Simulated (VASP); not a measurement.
# CdSe in VASP: single point with PBE

Aim: the single point of CdSe with PBE.

Program: VASP 6.6.1. These are calculated values, not measurements. Logs are shortened: lines on timing, memory, paths and dates and some standing lists are left out, and cuts for length are marked.

**1. The cell of the first run**

The cell holds a slab with vacuum, 12 atoms: a = 4.313 Å, b = 6.100 Å, c = 24.783 Å, α = 90.00°, β = 90.00°, γ = 90.00°.

**2. Single point, PBE**

Contents of INCAR:

```
PREC     = Accurate       # precision mode
ENCUT    = 520            # plane-wave cutoff, eV
EDIFF    = 1E-6           # SCF threshold, eV
ISMEAR   = 0              # smearing method
SIGMA    = 0.03           # smearing width, eV
LREAL    = False          # projectors in reciprocal space
LASPH    = True           # aspherical terms in the spheres
NELM     = 100            # most SCF steps
ALGO     = Normal         # electronic algorithm
ISIF     = 2              # what is computed and relaxed
LWAVE    = False          # write WAVECAR
LCHARG   = False          # write CHGCAR
LDIPOL   = True         
IDIPOL   = 3            
DIPOL    = 0.5 0.5 0.500
GGA      = PE             # functional
NBANDS   = 66             # bands
```

Contents of KPOINTS:

```
regular mesh
0
Gamma
  6 4 1
```

Contents of POSCAR:

```
CdSe
1.0
    4.3133514000      0.0000000000      0.0000000000
    0.0000000000      6.1000000000      0.0000000000
    0.0000000000      0.0000000000     24.7834000000
Cd Se
6 6
Direct
    0.0000000000      0.0522670790      0.2975398199
    0.5000000000      0.4796291817      0.3590657855
    0.0000000000     -0.0161771511      0.4591063537
    0.5000000000      0.4838224229      0.5408935935
    0.0000000000     -0.0203715589      0.6409338286
    0.5000000000      0.5522678147      0.7024601067
    0.5000000000      0.2573162120      0.2672996580
    0.0000000000      0.7360798585      0.3688482457
    0.5000000000      0.2408849601      0.4520055840
    0.0000000000      0.7408845227      0.5479945226
    0.5000000000      0.2360798497      0.6311520461
    0.0000000000      0.7573168087      0.7327004556
```

Potentials or basis: VASP PAW PBE potentials, release 64 (Cd, Se).

On the command line:

```bash
cat potpaw_PBE.64/Cd/POTCAR potpaw_PBE.64/Se/POTCAR > POTCAR
mpirun -np 1 vasp_std > vasp.out
```

OUTCAR:

```text
PREC = Accurate
   ENCUT = 520
   EDIFF = 1E-6
   ISMEAR = 0
   LREAL = False
   LASPH = True
   NELM = 100
   ISIF = 2
   GGA = PE

 ion  position               nearest neighbor table
   1  0.000  0.052  0.298-   7 2.60   7 2.60   8 2.62   2 3.71   2 3.71
   2  0.500  0.480  0.359-   7 2.65   8 2.68   8 2.68   9 2.73   1 3.71   1 3.71
   3  0.000  0.984  0.459-  10 2.66   9 2.67   9 2.67   8 2.70
   4  0.500  0.484  0.541-   9 2.66  10 2.67  10 2.67  11 2.70
   5  0.000  0.980  0.641-  12 2.65  11 2.68  11 2.68  10 2.73   6 3.71   6 3.71
   6  0.500  0.552  0.702-  12 2.60  12 2.60  11 2.62   5 3.71   5 3.71
   7  0.500  0.257  0.267-   1 2.60   1 2.60   2 2.65
   8  0.000  0.736  0.369-   1 2.62   2 2.68   2 2.68   3 2.70
   9  0.500  0.241  0.452-   4 2.66   3 2.67   3 2.67   2 2.73
  10  0.000  0.741  0.548-   3 2.66   4 2.67   4 2.67   5 2.73
  11  0.500  0.236  0.631-   6 2.62   5 2.68   5 2.68   4 2.70
  12  0.000  0.757  0.733-   6 2.60   6 2.60   5 2.65

  LATTYP: Found a simple orthorhombic cell.
 ALAT       =     4.3133514000
 B/A-ratio  =     1.4142135510
 C/A-ratio  =     5.7457410032

  Lattice vectors:

 A1 = (   4.3133514000,   0.0000000000,   0.0000000000)
 A2 = (   0.0000000000,   6.1000000000,   0.0000000000)
 A3 = (   0.0000000000,   0.0000000000,  24.7834000000)

Analysis of symmetry for initial positions (statically):
=====================================================================
 Subroutine PRICEL returns:
 Original cell was already a primitive cell.

 Routine SETGRP: Setting up the symmetry group for a
 simple orthorhombic supercell.

 Subroutine GETGRP returns: Found  4 space group operations
 (whereof  2 operations were pure point group operations)
 out of a pool of  8 trial point group operations.

The static configuration has the point symmetry C_1h.
 The point group associated with its full space group is C_2v.

Analysis of symmetry for dynamics (positions and initial velocities):
=====================================================================
 Subroutine PRICEL returns:
 Original cell was already a primitive cell.

 Routine SETGRP: Setting up the symmetry group for a
 simple orthorhombic supercell.

 Subroutine GETGRP returns: Found  4 space group operations
 (whereof  2 operations were pure point group operations)
 out of a pool of  8 trial point group operations.

The dynamic configuration has the point symmetry C_1h.
 The point group associated with its full space group is C_2v.

 Subroutine INISYM returns: Found  4 space group operations
 (whereof  2 operations are pure point group operations),
 and found     1 'primitive' translations

----------------------------------------------------------------------------------------

                                     Primitive cell

  volume of cell :     652.0870

  direct lattice vectors                    reciprocal lattice vectors
     4.313351400  0.000000000  0.000000000     0.231838287  0.000000000  0.000000000
     0.000000000  6.100000000  0.000000000     0.000000000  0.163934426  0.000000000
     0.000000000  0.000000000 24.783400000     0.000000000  0.000000000  0.040349589

  length of vectors
     4.313351400  6.100000000 24.783400000     0.231838287  0.163934426  0.040349589

  position of ions in fractional coordinates (direct lattice)
     0.000000000  0.052267079  0.297539820
     0.500000000  0.479629182  0.359065786
     0.000000000  0.983822849  0.459106354
     0.500000000  0.483822423  0.540893594
     0.000000000  0.979628441  0.640933829
     0.500000000  0.552267815  0.702460107
     0.500000000  0.257316212  0.267299658
     0.000000000  0.736079858  0.368848246
     0.500000000  0.240884960  0.452005584
     0.000000000  0.740884523  0.547994523
     0.500000000  0.236079850  0.631152046
     0.000000000  0.757316809  0.732700456

  ion indices of the primitive-cell ions
   primitive index   ion index
                 1           1
                 2           2
                 3           3
                 4           4
                 5           5
                 6           6
                 7           7
                 8           8
                 9           9
                10          10
                11          11
                12          12

----------------------------------------------------------------------------------------

 KPOINTS: regular mesh

Automatic generation of k-mesh.
 Grid dimensions read from file:
 generate k-points for:    6    4    1

 Generating k-lattice:

  Cartesian coordinates                     Fractional coordinates (reciprocal lattice)
     0.038639715  0.000000000  0.000000000     0.166666667  0.000000000  0.000000000
     0.000000000  0.040983607  0.000000000     0.000000000  0.250000000  0.000000000
     0.000000000  0.000000000  0.040349589     0.000000000  0.000000000  1.000000000

  Length of vectors
     0.038639715  0.040983607  0.040349589

  Shift w.r.t. Gamma in fractional coordinates (k-lattice)
     0.000000000  0.000000000  0.000000000

 Subroutine IBZKPT returns following result:
 ===========================================

 Found     12 irreducible k-points:

 Following reciprocal coordinates:
            Coordinates               Weight
  0.000000  0.000000  0.000000      1.000000
  0.166667  0.000000  0.000000      2.000000
  0.333333  0.000000  0.000000      2.000000
  0.500000  0.000000  0.000000      1.000000
  0.000000  0.250000  0.000000      2.000000
  0.166667  0.250000  0.000000      4.000000
  0.333333  0.250000  0.000000      4.000000
  0.500000  0.250000  0.000000      2.000000
  0.000000  0.500000  0.000000      1.000000
  0.166667  0.500000  0.000000      2.000000
  0.333333  0.500000  0.000000      2.000000
  0.500000  0.500000  0.000000      1.000000
   k-points           NKPTS =     12   k-points in BZ     NKDIM =     12   number of bands    NBANDS=     66
   number of dos      NEDOS =    301   number of ions     NIONS =     12
   total plane-waves  NPLWV = 294912
   dimension x,y,z NGX =    32 NGY =   48 NGZ =  192
   dimension x,y,z NGXF=    64 NGYF=   96 NGZF=  384
   ions per type =               6   6
   NGX,Y,Z   is equivalent  to a cutoff of  12.33, 13.08, 12.88 a.u.
   NGXF,Y,Z  is equivalent  to a cutoff of  24.67, 26.16, 25.76 a.u.
 SYSTEM =  unknown system
   PREC   = accura    normal or accurate (medium, high low for compatibility)
   ISTART =      0    job   : 0-new  1-cont  2-samecut
   ICHARG =      2    charge: 1-file 2-atom 10-const
   ISPIN  =      1    spin polarized calculation?
   LNONCOLLINEAR =      F non collinear calculations
   LSORBIT =      F    spin-orbit coupling
   LASPH  =      T    aspherical Exc in radial PAW
   ENCUT  =  520.0 eV  38.22 Ry    6.18 a.u.   8.02 11.34 46.08*2*pi/ulx,y,z
   NELM   =    100;   NELMIN=  2; NELMDL= -5     # of ELM steps
   EDIFF  = 0.1E-05   stopping-criterion for ELM
   LREAL  =      F    real-space projection
   EDIFFG = 0.1E-04   stopping-criterion for IOM
   NSW    =      0    number of steps for IOM
   IBRION =     -1    ionic relax: 0-MD 1-quasi-New 2-CG
   NFREE  =      0    steps in history (QN), initial steepest desc. (CG)
   ISIF   =      2    stress and relaxation
   ISYM   =      2    0-nonsym 1-usesym 2-fastsym
   POTIM  = 0.5000    time-step for ionic-motion
   TEBEG  =    0.0;   TEEND  =   0.0 temperature during run
   PSTRESS=    0.0 pullay stress
   NELECT =     108.0000    total number of electrons
   NUPDOWN=      -1.0000    fix difference up-down
   EMIN   =  10.00;   EMAX   =-10.00  energy-range for DOS
   EFERMI =   0.00;   METHOD = LEGACY
   ISMEAR =     0;   SIGMA  =   0.03  broadening in eV -4-tet -1-fermi 0-gaus
   EFERMI_NEDOS =   21; number of points for ismear=-14 and -15
   IALGO  =     38    algorithm
   IMIX   =      4    mixing-type and parameters
     AMIX     =   0.40;   BMIX     =  1.00
     AMIX_MAG =   1.60;   BMIX_MAG =  1.00
  volume/ion in A,a.u.               =      54.34       366.71
  Fermi-wavevector in a.u.,A,eV,Ry     =   0.899044  1.698947 10.997316  0.808280
  Thomas-Fermi vector in A             =   2.021829
   LORBIT       =      0    0 simple, 1 ext, 2 COOP (PROOUT), +10 PAW based schemes
   GGA     = PE    functional components
   LHFCALC =     F    Hartree Fock is set to
   AEXX    =    0.0000 exact exchange contribution
   IVDW    =     0    specifies the selected vdW correction
   LEPSILON=     F    determine dielectric tensor
   LRPA    =     F    only Hartree local field effects (RPA)
 non-spin polarized calculation
 Gauss-broadening in eV      SIGMA  =   0.03
  energy-cutoff  :      520.00
  volume of cell :      652.09
 maximum number of plane-waves:     17656
   NGX = 17   NGY = 23   NGZ = 93

 number of electron     107.9999971 magnetization

 dipolmoment           0.000000      0.000000     -0.000011 electrons x Angstroem

 Free energy of the ion-electron system (eV)
  ---------------------------------------------------
  ext. energy  EPLUGINS =         0.00000000
  ---------------------------------------------------
  free energy    TOTEN  =       -32.07816599 eV

  energy without entropy =      -32.07816599  energy(sigma->0) =      -32.07816599

 E-fermi :  -2.0586     XC(G=0):  -5.1626

 val. band max:       -2.2216835344   @ k =   0.0000   0.0000   0.0000
 cond. band min:      -1.1282588928   @ k =   0.0000   0.0000   0.0000
 fundamental gap:      1.0934246416
 Fermi energy:        -2.0585892720

 k-point     1 :       0.0000    0.0000    0.0000
  band No.  band energies     occupation
      1     -14.5970      2.00000
      2     -14.4966      2.00000
      3     -14.2986      2.00000
      4     -14.1798      2.00000
      5     -14.0332      2.00000
      6     -14.0322      2.00000
[... 58 lines left out ...]
     65       3.2418      0.00000
     66       3.4358      0.00000

 k-point     2 :       0.1667    0.0000    0.0000
  band No.  band energies     occupation
      1     -14.5409      2.00000
      2     -14.4508      2.00000
      3     -14.2711      2.00000
      4     -14.1724      2.00000
      5     -14.0109      2.00000
      6     -14.0107      2.00000
[... 58 lines left out ...]
     65       3.0646      0.00000
     66       3.1750      0.00000

 k-point     3 :       0.3333    0.0000    0.0000
  band No.  band energies     occupation
      1     -14.4109      2.00000
      2     -14.3525      2.00000
      3     -14.2228      2.00000
      4     -14.1743      2.00000
      5     -13.9660      2.00000
      6     -13.9646      2.00000
[... 610 lines left out ...]
     65       3.7395      0.00000
     66       3.7396      0.00000

 k-point    12 :       0.5000    0.5000    0.0000
  band No.  band energies     occupation
      1     -14.3069      2.00000
      2     -14.3069      2.00000
      3     -14.2008      2.00000
      4     -14.2007      2.00000
      5     -13.9407      2.00000
      6     -13.9407      2.00000
[... 58 lines left out ...]
     65       3.6776      0.00000
     66       3.6776      0.00000

------------------------ aborting loop because EDIFF is reached ----------------------------------------

 vacuum level on the upper side and lower side of the slab       (xc-potential included)        -0.127        -0.127

  FORCE on cell =-STRESS in cart. coord.  units (eV):
  Direction    XX          YY          ZZ          XY          YZ          ZX
  --------------------------------------------------------------------------------------
  -------------------------------------------------------------------------------------
  Total        2.2251946      1.6449768      0.5269834      0.0000000      0.0000000      0.0000000
  in kB        5.4673014      4.0417068      1.2947977      0.0000000      0.0000000      0.0000000
  external PRESSURE =       3.6012686 kB  Pullay stress =       0.0000000 kB

 VOLUME and BASIS-vectors are now :
 -----------------------------------------------------------------------------
  energy-cutoff  :      520.00
  volume of cell :      652.09
      direct lattice vectors                 reciprocal lattice vectors
     4.313351400  0.000000000  0.000000000     0.231838287  0.000000000  0.000000000
     0.000000000  6.100000000  0.000000000     0.000000000  0.163934426  0.000000000
     0.000000000  0.000000000 24.783400000     0.000000000  0.000000000  0.040349589

 POSITION                                       TOTAL-FORCE (eV/Angst)
 -----------------------------------------------------------------------------------
      0.00000      0.31883      7.37405         0.000000     -0.008801     -0.005325
      2.15668      2.92574      8.89887         0.000000     -0.002348     -0.000826
      0.00000      6.00132     11.37822         0.000000      0.000462      0.000220
      2.15668      2.95132     13.40518         0.000000      0.000462     -0.000220
      0.00000      5.97573     15.88452         0.000000     -0.002348      0.000826
      2.15668      3.36883     17.40935         0.000000     -0.008801      0.005325
      2.15668      1.56963      6.62459         0.000000      0.015460     -0.042757
      0.00000      4.49009      9.14131         0.000000     -0.008594      0.006470
      2.15668      1.46940     11.20224         0.000000      0.003822     -0.008071
      0.00000      4.51940     13.58117         0.000000      0.003822      0.008071
      2.15668      1.44009     15.64209         0.000000     -0.008594     -0.006470
      0.00000      4.61963     18.15881         0.000000      0.015460      0.042757
 -----------------------------------------------------------------------------------
    total drift:                                0.000000      0.004097      0.000023

  FREE ENERGIE OF THE ION-ELECTRON SYSTEM (eV)
  ---------------------------------------------------
  free  energy   TOTEN  =       -32.0781659858 eV

  energy  without entropy=      -32.0781659858  energy(sigma->0) =      -32.07816599

 vacuum level on the upper side and lower side of the slab         3.278         3.279
```

Run time: 14 min. Hardware: 1 thread of AMD EPYC 7R43 (Zen 3), shared host; peak memory 0.77 GiB.

Results:

- Free energy: -32.0782 eV
- Largest force: 0.045 eV/Å
- Band gap on the k mesh: 1.09 eV

Forces in eV/Å, atoms in the order of the input:
```
Cd   0.000 -0.009 -0.005
Cd   0.000 -0.002 -0.001
Cd   0.000  0.000  0.000
Cd   0.000  0.000  0.000
Cd   0.000 -0.002  0.001
Cd   0.000 -0.009  0.005
Se   0.000  0.015 -0.043
Se   0.000 -0.009  0.006
Se   0.000  0.004 -0.008
Se   0.000  0.004  0.008
Se   0.000 -0.009 -0.006
Se   0.000  0.015  0.043
```

Levels at points of the mesh, in eV from the valence-band top:
| k point | band 50 | band 51 | band 52 | band 53 | band 54 | band 55 | band 56 | band 57 | band 58 | band 59 |
| --- | --- | --- | --- | --- | --- | --- | --- | --- | --- | --- |
| (0.00, 0.00, 0.00) | -0.40 | -0.35 | -0.25 | -0.11 | 0.00 | 1.09 | 1.97 | 2.83 | 3.14 | 3.46 |
| (0.50, 0.00, 0.00) | -1.33 | -1.20 | -1.20 | -0.88 | -0.88 | 2.80 | 2.80 | 3.54 | 3.54 | 3.76 |
| (0.00, 0.50, 0.00) | -0.76 | -0.61 | -0.61 | -0.60 | -0.60 | 2.47 | 2.47 | 2.78 | 2.78 | 3.13 |
| (0.50, 0.50, 0.00) | -1.21 | -0.94 | -0.94 | -0.69 | -0.69 | 2.52 | 2.52 | 3.45 | 3.45 | 4.19 |
